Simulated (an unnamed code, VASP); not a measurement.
# Ti7Mo: VASP beside the unnamed code

Contents of INCAR:

```
ALGO = Normal
EDIFF = 1E-6
ENCUT = 500
GGA = PS
GGA_COMPAT = F
ISIF = 2
ISMEAR = 0
LASPH = T
LCHARG = F
LREAL = F
LWAVE = F
NBANDS = 112
NELM = 120
PREC = Accurate
SIGMA = 0.1
```

The input KPOINTS:

```
k-points
0
Gamma
  4 4 4
```

The input POSCAR:

```
Ti7Mo
1.0
    6.5302075000      0.0000000000      0.0000000000
    0.0000000000      6.5302075000      0.0000000000
    0.0000000000      0.0000000000      6.5302075000
Mo Ti
2 14
Direct
    0.0000000000      0.0000000000      0.0000000000
    0.2500000000      0.2500000000      0.2500000000
    0.5000000000      0.0000000000      0.0000000000
    0.0000000000      0.5000000000      0.0000000000
    0.0000000000      0.0000000000      0.5000000000
    0.5000000000      0.5000000000      0.0000000000
    0.5000000000      0.0000000000      0.5000000000
    0.7500000000      0.2500000000      0.2500000000
    0.0000000000      0.5000000000      0.5000000000
    0.2500000000      0.7500000000      0.2500000000
    0.2500000000      0.2500000000      0.7500000000
    0.5000000000      0.5000000000      0.5000000000
    0.7500000000      0.7500000000      0.2500000000
    0.7500000000      0.2500000000      0.7500000000
    0.2500000000      0.7500000000      0.7500000000
    0.7500000000      0.7500000000      0.7500000000
```

Input for the unnamed code:

```yaml
crystal:
  lattice:
    - [6.5302075, 0.0, 0.0]
    - [0.0, 6.5302075, 0.0]
    - [0.0, 0.0, 6.5302075]
  atoms:
    - { symbol: Mo, position: [0.0, 0.0, 0.0] }
    - { symbol: Ti, position: [0.5, 0.0, 0.0] }
    - { symbol: Ti, position: [0.0, 0.5, 0.0] }
    - { symbol: Ti, position: [0.0, 0.0, 0.5] }
    - { symbol: Mo, position: [0.25, 0.25, 0.25] }
    - { symbol: Ti, position: [0.5, 0.5, 0.0] }
    - { symbol: Ti, position: [0.5, 0.0, 0.5] }
    - { symbol: Ti, position: [0.75, 0.25, 0.25] }
    - { symbol: Ti, position: [0.0, 0.5, 0.5] }
    - { symbol: Ti, position: [0.25, 0.75, 0.25] }
    - { symbol: Ti, position: [0.25, 0.25, 0.75] }
    - { symbol: Ti, position: [0.5, 0.5, 0.5] }
    - { symbol: Ti, position: [0.75, 0.75, 0.25] }
    - { symbol: Ti, position: [0.75, 0.25, 0.75] }
    - { symbol: Ti, position: [0.25, 0.75, 0.75] }
    - { symbol: Ti, position: [0.75, 0.75, 0.75] }
basis:
  ecutwfc: 420
kpoints:
  mp_grid: { grid: [4, 4, 4] }
hamiltonian:
  xc: pbesol
scf:
  occupations: { method: gaussian, width: 0.1 }
output:
  forces: true
  stress: true
  eigenvalues: true
```

Alike in both runs: task single point; functional PBEsol; k mesh 4 × 4 × 4; occupations gaussian, width 0.1 eV; no spin polarisation.

|  | VASP | unnamed code |
| --- | --- | --- |
| version | VASP 6.6.1 | unnamed code |
| potentials or method | VASP PAW PBE potentials, release 64 (Mo_sv, Ti_sv) | scalar-relativistic, plane waves, PAW |
| plane-wave cutoff (eV) | 500 | 420 |
| valence electrons in the cell | 196 | 196 |

|  | VASP | unnamed code | unnamed code less VASP |
| --- | --- | --- | --- |
| gap on the k mesh at the Fermi level (eV) | none | none | - |
| pressure (GPa) | -8.9 | -8.7 | +0.17 |
| rms of the force components (eV/Å) | 0.346 | 0.350 | +0.0035 |

VASP's potentials were made for PBE, not for PBEsol. A gap of «none» marks a metal or a gap that the smearing closes.

Noted on VASP's run: too few bands were computed for a metal, which touches its energy and stress.

Run times:

- unnamed code: 15 s of wall time on 4 threads of an Intel Xeon at 2.7 GHz, started by `dft run input.yaml --threads 4 --pin off --max-ram 10240MiB --backend cpu --events-out ev --progress --plain --runs-dir out`.

Each run was timed once on a shared host, so it is rough. A time includes anything else that the run computed. The unnamed code was a development build. These times show the scale of the cost.
